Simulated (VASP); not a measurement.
# TiTeW3 (P4/mmm) in VASP: single point with PBE

Aim: the single point of TiTeW3 with PBE.

Everything below comes from runs of VASP 6.6.1. Logs are shortened: lines on timing, memory, paths and dates and some standing lists are left out, and cuts for length are marked.

## (1) The cell of the first run

Symmetry: P4/mmm, No. 123, tetragonal system. The conventional cell has a = 4.999 Å, b = 4.999 Å, c = 4.899 Å, α = 90.00°, β = 90.00°, γ = 90.00°. Within 3.2 Å of Ti (site symmetry 4/mmm) lie 2 Te at 2.45 Å and 4 W at 2.50 Å. Te (site symmetry 4/mmm) has 2 Ti at 2.45 Å within 3.2 Å. Within 3.3 Å of W (site symmetry mmm) lie 2 Ti at 2.50 Å. W (site symmetry 4/mmm) has 8 W at 3.50 Å and 4 Te at 3.53 Å and 8 Ti at 4.30 Å within 4.6 Å.

The cell was generated, and may not be a known phase.

## (2) Single point, PBE

Contents of INCAR:

```
ALGO = Normal
EDIFF = 1E-7
ENCUT = 520
GGA = PE
ISIF = 2
ISMEAR = 0
LASPH = True
LCHARG = True
LELF = True
LREAL = False
LVHAR = True
LWAVE = False
NBANDS = 38
NELM = 80
PREC = Accurate
SIGMA = 0.1
```

Contents of KPOINTS:

```
k-points
0
Gamma
  4 4 4
```

Contents of POSCAR:

```
TiTeW3
1.0
    4.9991077100      0.0000000000      0.0000000000
    0.0000000000      4.9991077100      0.0000000000
    0.0000000000      0.0000000000      4.8988556300
Ti Te W
1 1 3
Direct
    0.0000000000      0.0000000000      0.5000000000
    0.0000000000      0.0000000000      0.0000000000
    0.0000000000      0.5000000000      0.5000000000
    0.5000000000      0.0000000000      0.5000000000
    0.5000000000      0.5000000000      0.0000000000
```

Potentials or basis: VASP PAW PBE potentials, release 64 (Ti_sv, Te, W_sv).

Started as:

```
> cat potpaw_PBE.64/Ti_sv/POTCAR potpaw_PBE.64/Te/POTCAR potpaw_PBE.64/W_sv/POTCAR > POTCAR
> mpirun -np 1 vasp_std > vasp.out
```

OUTCAR:

```text
EDIFF = 1E-7
   ENCUT = 520
   GGA = PE
   ISIF = 2
   ISMEAR = 0
   LASPH = True
   LREAL = False
   NELM = 80
   PREC = Accurate

 ion  position               nearest neighbor table
   1  0.000  0.000  0.500-   2 2.45   2 2.45   4 2.50   3 2.50   3 2.50   4 2.50
   2  0.000  0.000  0.000-   1 2.45   1 2.45   4 3.50   3 3.50   3 3.50   4 3.50   3 3.50   3 3.50
                             4 3.50   4 3.50   5 3.53   5 3.53   5 3.53   5 3.53
   3  0.000  0.500  0.500-   1 2.50   1 2.50   2 3.50   2 3.50   2 3.50   2 3.50
   4  0.500  0.000  0.500-   1 2.50   1 2.50   2 3.50   2 3.50   2 3.50   2 3.50
   5  0.500  0.500  0.000-   2 3.53   2 3.53   2 3.53   2 3.53

  LATTYP: Found a simple tetragonal cell.
 ALAT       =     4.9991077100
 C/A-ratio  =     0.9799460052

  Lattice vectors:

 A1 = (   4.9991077100,   0.0000000000,   0.0000000000)
 A2 = (   0.0000000000,   4.9991077100,   0.0000000000)
 A3 = (   0.0000000000,   0.0000000000,   4.8988556300)

Analysis of symmetry for initial positions (statically):
=====================================================================
 Subroutine PRICEL returns:
 Original cell was already a primitive cell.

 Routine SETGRP: Setting up the symmetry group for a
 simple tetragonal supercell.

 Subroutine GETGRP returns: Found 16 space group operations
 (whereof 16 operations were pure point group operations)
 out of a pool of 16 trial point group operations.

The static configuration has the point symmetry D_4h.

Analysis of symmetry for dynamics (positions and initial velocities):
=====================================================================
 Subroutine PRICEL returns:
 Original cell was already a primitive cell.

 Routine SETGRP: Setting up the symmetry group for a
 simple tetragonal supercell.

 Subroutine GETGRP returns: Found 16 space group operations
 (whereof 16 operations were pure point group operations)
 out of a pool of 16 trial point group operations.

The dynamic configuration has the point symmetry D_4h.

 Subroutine INISYM returns: Found 16 space group operations
 (whereof 16 operations are pure point group operations),
 and found     1 'primitive' translations

----------------------------------------------------------------------------------------

                                     Primitive cell

  volume of cell :     122.4277

  direct lattice vectors                    reciprocal lattice vectors
     4.999107710  0.000000000  0.000000000     0.200035698  0.000000000  0.000000000
     0.000000000  4.999107710  0.000000000     0.000000000  0.200035698  0.000000000
     0.000000000  0.000000000  4.898855630     0.000000000  0.000000000  0.204129306

  length of vectors
     4.999107710  4.999107710  4.898855630     0.200035698  0.200035698  0.204129306

  position of ions in fractional coordinates (direct lattice)
     0.000000000  0.000000000  0.500000000
     0.000000000  0.000000000  0.000000000
     0.000000000  0.500000000  0.500000000
     0.500000000  0.000000000  0.500000000
     0.500000000  0.500000000  0.000000000

  ion indices of the primitive-cell ions
   primitive index   ion index
                 1           1
                 2           2
                 3           3
                 4           4
                 5           5

----------------------------------------------------------------------------------------

 KPOINTS: k-points

Automatic generation of k-mesh.
 Grid dimensions read from file:
 generate k-points for:    4    4    4

 Generating k-lattice:

  Cartesian coordinates                     Fractional coordinates (reciprocal lattice)
     0.050008924  0.000000000  0.000000000     0.250000000  0.000000000  0.000000000
     0.000000000  0.050008924  0.000000000     0.000000000  0.250000000  0.000000000
     0.000000000  0.000000000  0.051032327     0.000000000  0.000000000  0.250000000

  Length of vectors
     0.050008924  0.050008924  0.051032327

  Shift w.r.t. Gamma in fractional coordinates (k-lattice)
     0.000000000  0.000000000  0.000000000

 Subroutine IBZKPT returns following result:
 ===========================================

 Found     18 irreducible k-points:

 Following reciprocal coordinates:
            Coordinates               Weight
  0.000000  0.000000  0.000000      1.000000
  0.250000  0.000000  0.000000      4.000000
  0.500000  0.000000  0.000000      2.000000
  0.250000  0.250000  0.000000      4.000000
  0.500000  0.250000  0.000000      4.000000
  0.500000  0.500000  0.000000      1.000000
[... 10 lines left out ...]
  0.500000  0.250000  0.500000      4.000000
  0.500000  0.500000  0.500000      1.000000
   k-points           NKPTS =     18   k-points in BZ     NKDIM =     18   number of bands    NBANDS=     38
   number of dos      NEDOS =    301   number of ions     NIONS =      5
   total plane-waves  NPLWV =  57600
   dimension x,y,z NGX =    40 NGY =   40 NGZ =   36
   dimension x,y,z NGXF=    80 NGYF=   80 NGZF=   72
   ions per type =               1   1   3
   NGX,Y,Z   is equivalent  to a cutoff of  13.30, 13.30, 12.22 a.u.
   NGXF,Y,Z  is equivalent  to a cutoff of  26.60, 26.60, 24.43 a.u.
 SYSTEM =  unknown system
   PREC   = accura    normal or accurate (medium, high low for compatibility)
   ISTART =      0    job   : 0-new  1-cont  2-samecut
   ICHARG =      2    charge: 1-file 2-atom 10-const
   ISPIN  =      1    spin polarized calculation?
   LNONCOLLINEAR =      F non collinear calculations
   LSORBIT =      F    spin-orbit coupling
   LASPH  =      T    aspherical Exc in radial PAW
   ENCUT  =  520.0 eV  38.22 Ry    6.18 a.u.   9.30  9.30  9.11*2*pi/ulx,y,z
   NELM   =     80;   NELMIN=  2; NELMDL= -5     # of ELM steps
   EDIFF  = 0.1E-06   stopping-criterion for ELM
   LREAL  =      F    real-space projection
   EDIFFG = 0.1E-05   stopping-criterion for IOM
   NSW    =      0    number of steps for IOM
   IBRION =     -1    ionic relax: 0-MD 1-quasi-New 2-CG
   NFREE  =      0    steps in history (QN), initial steepest desc. (CG)
   ISIF   =      2    stress and relaxation
   ISYM   =      2    0-nonsym 1-usesym 2-fastsym
   POTIM  = 0.5000    time-step for ionic-motion
   TEBEG  =    0.0;   TEEND  =   0.0 temperature during run
   PSTRESS=    0.0 pullay stress
   NELECT =      60.0000    total number of electrons
   NUPDOWN=      -1.0000    fix difference up-down
   EMIN   =  10.00;   EMAX   =-10.00  energy-range for DOS
   EFERMI =   0.00;   METHOD = LEGACY
   ISMEAR =     0;   SIGMA  =   0.10  broadening in eV -4-tet -1-fermi 0-gaus
   EFERMI_NEDOS =   21; number of points for ismear=-14 and -15
   IALGO  =     38    algorithm
   IMIX   =      4    mixing-type and parameters
     AMIX     =   0.40;   BMIX     =  1.00
     AMIX_MAG =   1.60;   BMIX_MAG =  1.00
  volume/ion in A,a.u.               =      24.49       165.24
  Fermi-wavevector in a.u.,A,eV,Ry     =   1.290720  2.439107 22.666736  1.665958
  Thomas-Fermi vector in A             =   2.422534
   LORBIT       =      0    0 simple, 1 ext, 2 COOP (PROOUT), +10 PAW based schemes
   GGA     = PE    functional components
   LHFCALC =     F    Hartree Fock is set to
   AEXX    =    0.0000 exact exchange contribution
   IVDW    =     0    specifies the selected vdW correction
   LEPSILON=     F    determine dielectric tensor
   LRPA    =     F    only Hartree local field effects (RPA)
 non-spin polarized calculation
 Gauss-broadening in eV      SIGMA  =   0.10
  energy-cutoff  :      520.00
  volume of cell :      122.43
 maximum number of plane-waves:      3330
 NGX is ok and might be reduce to    40

 number of electron      59.9999993 magnetization

 Free energy of the ion-electron system (eV)
  ---------------------------------------------------
  ext. energy  EPLUGINS =         0.00000000
  ---------------------------------------------------
  free energy    TOTEN  =       -37.64486226 eV

  energy without entropy =      -37.58602617  energy(sigma->0) =      -37.61544421

 E-fermi :   6.6236     XC(G=0): -10.7930

 val. band max:        6.6168373006   @ k =   0.5000   0.5000   0.0000
 cond. band min:       6.6332224056   @ k =   0.0000   0.0000   0.5000
 fundamental gap:      0.0163851051
 Fermi energy:         6.6236465830

 k-point     1 :       0.0000    0.0000    0.0000
  band No.  band energies     occupation
      1     -68.1012      2.00000
      2     -67.6449      2.00000
      3     -67.6413      2.00000
      4     -49.5004      2.00000
      5     -32.1746      2.00000
      6     -32.1611      2.00000
[... 30 lines left out ...]
     37       9.4344      0.00000
     38       9.6689      0.00000

 k-point     2 :       0.2500    0.0000    0.0000
  band No.  band energies     occupation
      1     -68.1012      2.00000
      2     -67.6444      2.00000
      3     -67.6419      2.00000
      4     -49.5019      2.00000
      5     -32.1733      2.00000
      6     -32.1609      2.00000
[... 30 lines left out ...]
     37       8.6757      0.00000
     38       9.2046      0.00000

 k-point     3 :       0.5000    0.0000    0.0000
  band No.  band energies     occupation
      1     -68.1012      2.00000
      2     -67.6431      2.00000
      3     -67.6431      2.00000
      4     -49.5033      2.00000
      5     -32.1719      2.00000
      6     -32.1608      2.00000
[... 30 lines left out ...]
     37       8.1390      0.00000
     38       8.6944      0.00000

 k-point     4 :       0.2500    0.2500    0.0000
  band No.  band energies     occupation
      1     -68.1012      2.00000
      2     -67.6440      2.00000
      3     -67.6422      2.00000
      4     -49.5033      2.00000
      5     -32.1719      2.00000
      6     -32.1601      2.00000
[... 30 lines left out ...]
     37       8.2417      0.00000
     38       8.6164      0.00000
[... 457 lines left out ...]
      4     -49.5046      2.00000
      5     -32.1728      2.00000
      6     -32.1609      2.00000
[... 30 lines left out ...]
     37       8.5688      0.00000
     38       8.7307      0.00000

 k-point    17 :       0.5000    0.2500    0.5000
  band No.  band energies     occupation
      1     -68.1012      2.00000
      2     -67.6431      2.00000
      3     -67.6431      2.00000
      4     -49.5061      2.00000
      5     -32.1744      2.00000
      6     -32.1632      2.00000
[... 30 lines left out ...]
     37       7.8675      0.00000
     38       8.6718      0.00000

 k-point    18 :       0.5000    0.5000    0.5000
  band No.  band energies     occupation
      1     -68.1011      2.00000
      2     -67.6431      2.00000
      3     -67.6431      2.00000
      4     -49.5075      2.00000
      5     -32.1760      2.00000
      6     -32.1631      2.00000
[... 30 lines left out ...]
     37       8.2141      0.00000
     38       8.4950      0.00000

------------------------ aborting loop because EDIFF is reached ----------------------------------------

  FORCE on cell =-STRESS in cart. coord.  units (eV):
  Direction    XX          YY          ZZ          XY          YZ          ZX
  --------------------------------------------------------------------------------------
  -------------------------------------------------------------------------------------
  Total      -12.5865826    -12.5865826     -7.5076493      0.0000000      0.0000000      0.0000000
  in kB     -164.7171369   -164.7171369    -98.2505366      0.0000000      0.0000000      0.0000000
  external PRESSURE =    -142.5616035 kB  Pullay stress =       0.0000000 kB

 VOLUME and BASIS-vectors are now :
 -----------------------------------------------------------------------------
  energy-cutoff  :      520.00
  volume of cell :      122.43
      direct lattice vectors                 reciprocal lattice vectors
     4.999107710  0.000000000  0.000000000     0.200035698  0.000000000  0.000000000
     0.000000000  4.999107710  0.000000000     0.000000000  0.200035698  0.000000000
     0.000000000  0.000000000  4.898855630     0.000000000  0.000000000  0.204129306

 POSITION                                       TOTAL-FORCE (eV/Angst)
 -----------------------------------------------------------------------------------
      0.00000      0.00000      2.44943         0.000000      0.000000      0.000000
      0.00000      0.00000      0.00000         0.000000      0.000000      0.000000
      0.00000      2.49955      2.44943         0.000000      0.000000      0.000000
      2.49955      0.00000      2.44943         0.000000      0.000000      0.000000
      2.49955      2.49955      0.00000         0.000000      0.000000      0.000000
 -----------------------------------------------------------------------------------
    total drift:                               -0.000000     -0.000000     -0.000000

  FREE ENERGIE OF THE ION-ELECTRON SYSTEM (eV)
  ---------------------------------------------------
  free  energy   TOTEN  =       -37.6448622600 eV

  energy  without entropy=      -37.5860261651  energy(sigma->0) =      -37.61544421
```

Wall time 81 s (1 thread of Intel Xeon Platinum 8488C (Sapphire Rapids), shared host); peak memory 0.27 GiB.

What came out:

* Free energy: -37.6449 eV
* Pressure: -14.3 GPa
* Band gap on the k mesh: zero (bands 30 and 31 overlap by 0.30 eV)

Stress tensor (GPa, compression positive):
```
-16.47   0.00   0.00
  0.00 -16.47   0.00
  0.00   0.00  -9.83
```

Caveat: the stress differs along the axes, from -16 to -10 GPa; spin-orbit coupling is left out, which moves the levels of the heavy elements.
